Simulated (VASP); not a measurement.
# GeSeO in VASP: notebook, part 2 of 2

VASP 6.6.1. Earlier steps stand in the parts before.

**3. Single point, r2SCAN**

File POSCAR:

```
GeSeO
1.0
    3.2470623631      0.0000000000      0.0000000000
   -1.6235311816      2.8120384941      0.0000000000
    0.0000000000      0.0000000000     28.8412363048
Ge O Se
1 1 1
Direct
    0.0000000000      0.0000000000      0.3205328989
    0.3333333333      0.6666666667      0.3506166860
    0.6666666667      0.3333333333      0.2650100067
```

File INCAR.step1:

```
ALGO = Normal ; DIPOL = 0.5 0.5 0.312
EDIFF = 1E-4 ; ENCUT = 520
GGA = PE ; IDIPOL = 3
ISMEAR = -1 ; LASPH = T
LCHARG = F ; LDIPOL = T
LREAL = F ; LWAVE = T
NBANDS = 20 ; NELM = 60
PREC = Accurate ; SIGMA = 0.02
```

File INCAR.step2:

```
ALGO = Normal ; DIPOL = 0.5 0.5 0.312
EDIFF = 1E-6 ; ENCUT = 520
IDIPOL = 3 ; ISIF = 2
ISMEAR = -1 ; ISTART = 1
LASPH = T ; LCHARG = F
LDIPOL = T ; LMIXTAU = T
LREAL = F ; LWAVE = F
METAGGA = R2SCAN ; NBANDS = 20
NELM = 60 ; PREC = Accurate
SIGMA = 0.02
```

File KPOINTS:

```
k-points
0
Gamma
  12 12 1
```

Potentials or basis: VASP PAW PBE potentials, release 64 (Ge_d, O, Se).

Started as:

```bash
cat potpaw_PBE.64/Ge_d/POTCAR potpaw_PBE.64/O/POTCAR potpaw_PBE.64/Se/POTCAR > POTCAR
cp INCAR.step1 INCAR
mpirun -np 1 vasp_std > vasp.out
cp INCAR.step2 INCAR
mpirun -np 1 vasp_std > vasp.out
```

OUTCAR:

```text
EDIFF = 1E-6
   ENCUT = 520
   ISIF = 2
   ISMEAR = -1
   ISTART = 1
   LASPH = T
   LREAL = F
   METAGGA = R2SCAN
   NELM = 60
   PREC = Accurate

 ion  position               nearest neighbor table
   1  0.000  0.000  0.321-   2 2.07   2 2.07   2 2.07   3 2.47   3 2.47   3 2.47
   2  0.333  0.667  0.351-   1 2.07   1 2.07   1 2.07
   3  0.667  0.333  0.265-   1 2.47   1 2.47   1 2.47

  LATTYP: Found a hexagonal cell.
 ALAT       =     3.2470623631
 C/A-ratio  =     8.8822551216

  Lattice vectors:

 A1 = (   3.2470623631,   0.0000000000,   0.0000000000)
 A2 = (  -1.6235311816,   2.8120384941,   0.0000000000)
 A3 = (   0.0000000000,   0.0000000000,  28.8412363048)

Analysis of symmetry for initial positions (statically):
=====================================================================
 Subroutine PRICEL returns:
 Original cell was already a primitive cell.

 Routine SETGRP: Setting up the symmetry group for a
 hexagonal supercell.

 Subroutine GETGRP returns: Found  6 space group operations
 (whereof  6 operations were pure point group operations)
 out of a pool of 24 trial point group operations.

The static configuration has the point symmetry C_3v.

Analysis of symmetry for dynamics (positions and initial velocities):
=====================================================================
 Subroutine PRICEL returns:
 Original cell was already a primitive cell.

 Routine SETGRP: Setting up the symmetry group for a
 hexagonal supercell.

 Subroutine GETGRP returns: Found  6 space group operations
 (whereof  6 operations were pure point group operations)
 out of a pool of 24 trial point group operations.

The dynamic configuration has the point symmetry C_3v.

 Subroutine INISYM returns: Found  6 space group operations
 (whereof  6 operations are pure point group operations),
 and found     1 'primitive' translations

----------------------------------------------------------------------------------------

                                     Primitive cell

  volume of cell :     263.3454

  direct lattice vectors                    reciprocal lattice vectors
     3.247062363  0.000000000  0.000000000     0.307970679  0.177806954  0.000000000
    -1.623531182  2.812038494  0.000000000     0.000000000  0.355613909  0.000000000
     0.000000000  0.000000000 28.841236305     0.000000000  0.000000000  0.034672577

  length of vectors
     3.247062363  3.247062363 28.841236305     0.355613909  0.355613909  0.034672577

  position of ions in fractional coordinates (direct lattice)
     0.000000000  0.000000000  0.320532899
     0.333333333  0.666666667  0.350616686
     0.666666667  0.333333333  0.265010007

  ion indices of the primitive-cell ions
   primitive index   ion index
                 1           1
                 2           2
                 3           3

----------------------------------------------------------------------------------------

 KPOINTS: k-points

Automatic generation of k-mesh.
 Grid dimensions read from file:
 generate k-points for:   12   12    1

 Generating k-lattice:

  Cartesian coordinates                     Fractional coordinates (reciprocal lattice)
     0.025664223  0.014817246  0.000000000     0.083333333  0.000000000  0.000000000
     0.000000000  0.029634492  0.000000000     0.000000000  0.083333333  0.000000000
     0.000000000  0.000000000  0.034672577     0.000000000  0.000000000  1.000000000

  Length of vectors
     0.029634492  0.029634492  0.034672577

  Shift w.r.t. Gamma in fractional coordinates (k-lattice)
     0.000000000  0.000000000  0.000000000

 Subroutine IBZKPT returns following result:
 ===========================================

 Found     19 irreducible k-points:

 Following reciprocal coordinates:
            Coordinates               Weight
  0.000000  0.000000  0.000000      1.000000
  0.083333  0.000000  0.000000      6.000000
  0.166667  0.000000  0.000000      6.000000
  0.250000  0.000000  0.000000      6.000000
  0.333333  0.000000  0.000000      6.000000
  0.416667  0.000000  0.000000      6.000000
[... 11 lines left out ...]
  0.333333  0.250000  0.000000     12.000000
  0.333333  0.333333  0.000000      2.000000
   k-points           NKPTS =     19   k-points in BZ     NKDIM =     19   number of bands    NBANDS=     20
   number of dos      NEDOS =    301   number of ions     NIONS =      3
   total plane-waves  NPLWV = 124416
   dimension x,y,z NGX =    24 NGY =   24 NGZ =  216
   dimension x,y,z NGXF=    48 NGYF=   48 NGZF=  432
   ions per type =               1   1   1
   NGX,Y,Z   is equivalent  to a cutoff of  12.29, 12.29, 12.45 a.u.
   NGXF,Y,Z  is equivalent  to a cutoff of  24.58, 24.58, 24.90 a.u.
 SYSTEM =  unknown system
   PREC   = accura    normal or accurate (medium, high low for compatibility)
   ISTART =      1    job   : 0-new  1-cont  2-samecut
   ICHARG =      0    charge: 1-file 2-atom 10-const
   ISPIN  =      1    spin polarized calculation?
   LNONCOLLINEAR =      F non collinear calculations
   LSORBIT =      F    spin-orbit coupling
   LASPH  =      T    aspherical Exc in radial PAW
   ENCUT  =  520.0 eV  38.22 Ry    6.18 a.u.   6.04  6.04 53.63*2*pi/ulx,y,z
   NELM   =     60;   NELMIN=  2; NELMDL=  0     # of ELM steps
   EDIFF  = 0.1E-05   stopping-criterion for ELM
   LREAL  =      F    real-space projection
   EDIFFG = 0.1E-04   stopping-criterion for IOM
   NSW    =      0    number of steps for IOM
   IBRION =     -1    ionic relax: 0-MD 1-quasi-New 2-CG
   NFREE  =      0    steps in history (QN), initial steepest desc. (CG)
   ISIF   =      2    stress and relaxation
   ISYM   =      2    0-nonsym 1-usesym 2-fastsym
   POTIM  = 0.5000    time-step for ionic-motion
   TEBEG  =    0.0;   TEEND  =   0.0 temperature during run
   PSTRESS=    0.0 pullay stress
   NELECT =      26.0000    total number of electrons
   NUPDOWN=      -1.0000    fix difference up-down
   EMIN   =  10.00;   EMAX   =-10.00  energy-range for DOS
   EFERMI =   0.00;   METHOD = LEGACY
   ISMEAR =    -1;   SIGMA  =   0.02  broadening in eV -4-tet -1-fermi 0-gaus
   EFERMI_NEDOS =   21; number of points for ismear=-14 and -15
   IALGO  =     38    algorithm
   IMIX   =      4    mixing-type and parameters
     AMIX     =   0.40;   BMIX     =  1.00
     AMIX_MAG =   1.60;   BMIX_MAG =  1.00
  volume/ion in A,a.u.               =      87.78       592.38
  Fermi-wavevector in a.u.,A,eV,Ry     =   0.756642  1.429847  7.789441  0.572508
  Thomas-Fermi vector in A             =   1.854809
   LORBIT       =      0    0 simple, 1 ext, 2 COOP (PROOUT), +10 PAW based schemes
   METAGGA = R2SCAN    functional components
   LHFCALC =     F    Hartree Fock is set to
   AEXX    =    0.0000 exact exchange contribution
   IVDW    =     0    specifies the selected vdW correction
   LEPSILON=     F    determine dielectric tensor
   LRPA    =     F    only Hartree local field effects (RPA)
 non-spin polarized calculation
  energy-cutoff  :      520.00
  volume of cell :      263.35
 maximum number of plane-waves:      7194
   NGX = 13   NGY = 13   NGZ =107

 number of electron      26.0000009 magnetization

 dipolmoment           0.000000      0.000000      0.046220 electrons x Angstroem

 Free energy of the ion-electron system (eV)
  ---------------------------------------------------
  ext. energy  EPLUGINS =         0.00000000
  ---------------------------------------------------
  free energy    TOTEN  =       -35.37606957 eV

  energy without entropy =      -35.37484292  energy(sigma->0) =      -35.37545624

 E-fermi :  -3.3707     XC(G=0):  -2.2850

 val. band max:       -3.3838710486   @ k =   0.0833   0.0000   0.0000
 cond. band min:      -3.2825406942   @ k =   0.0833   0.0000   0.0000
 fundamental gap:      0.1013303543
 Fermi energy:        -3.3706945530

 k-point     1 :       0.0000    0.0000    0.0000
  band No.  band energies     occupation
      1     -30.0803      2.00000
      2     -30.0803      2.00000
      3     -30.0692      2.00000
      4     -30.0256      2.00000
      5     -30.0256      2.00000
      6     -24.5786      2.00000
[... 12 lines left out ...]
     19       2.4188      0.00000
[... 398 lines left out ...]
      4     -30.0210      2.00000
      5     -30.0199      2.00000
      6     -23.4603      2.00000
[... 12 lines left out ...]
     19       6.9608      0.00000
     20       7.0236      0.00000

------------------------ aborting loop because EDIFF is reached ----------------------------------------

 vacuum level on the upper side and lower side of the slab       (xc-potential included)         0.455        -0.444

  FORCE on cell =-STRESS in cart. coord.  units (eV):
  Direction    XX          YY          ZZ          XY          YZ          ZX
  --------------------------------------------------------------------------------------
  -------------------------------------------------------------------------------------
  Total        0.0675965      0.0675965      0.0100802     -0.0000000      0.0000000      0.0000000
  in kB        0.4112532      0.4112532      0.0613272     -0.0000000      0.0000000      0.0000000
  external PRESSURE =       0.2946112 kB  Pullay stress =       0.0000000 kB

 VOLUME and BASIS-vectors are now :
 -----------------------------------------------------------------------------
  energy-cutoff  :      520.00
  volume of cell :      263.35
      direct lattice vectors                 reciprocal lattice vectors
     3.247062363  0.000000000  0.000000000     0.307970679  0.177806954  0.000000000
    -1.623531182  2.812038494  0.000000000     0.000000000  0.355613909  0.000000000
     0.000000000  0.000000000 28.841236305     0.000000000  0.000000000  0.034672577

 POSITION                                       TOTAL-FORCE (eV/Angst)
 -----------------------------------------------------------------------------------
      0.00000      0.00000      9.24457         0.000000     -0.000000     -0.008011
     -0.00000      1.87469     10.11222        -0.000000      0.000000      0.025931
      1.62353      0.93735      7.64322         0.000000     -0.000000     -0.017920
 -----------------------------------------------------------------------------------
    total drift:                                0.000001     -0.000001     -0.005615

  FREE ENERGIE OF THE ION-ELECTRON SYSTEM (eV)
  ---------------------------------------------------
  free  energy   TOTEN  =       -35.3760695676 eV

  energy  without entropy=      -35.3748429208  energy(sigma->0) =      -35.37545624

 vacuum level on the upper side and lower side of the slab         2.383         1.467
```

Wall time 12 min (1 thread of Intel Xeon Platinum 8259CL at 2.50GHz (Skylake/Cascade Lake), shared host); peak memory 0.45 GiB.

Results:

| Quantity | Value |
| --- | --- |
| Free energy | -35.3761 eV |
| Largest force | 0.026 eV/Å |
| Band gap on the k mesh | zero (band 13 reaches -3.14 eV, above the bottom of band 14 at -3.46 eV) |

Forces on the atoms (eV/Å):
```
Ge   0.000  0.000 -0.008
O    0.000  0.000  0.026
Se   0.000  0.000 -0.018
```

Caveat: the PAW data sets were made with another functional, which shifts forces and pressure a little.
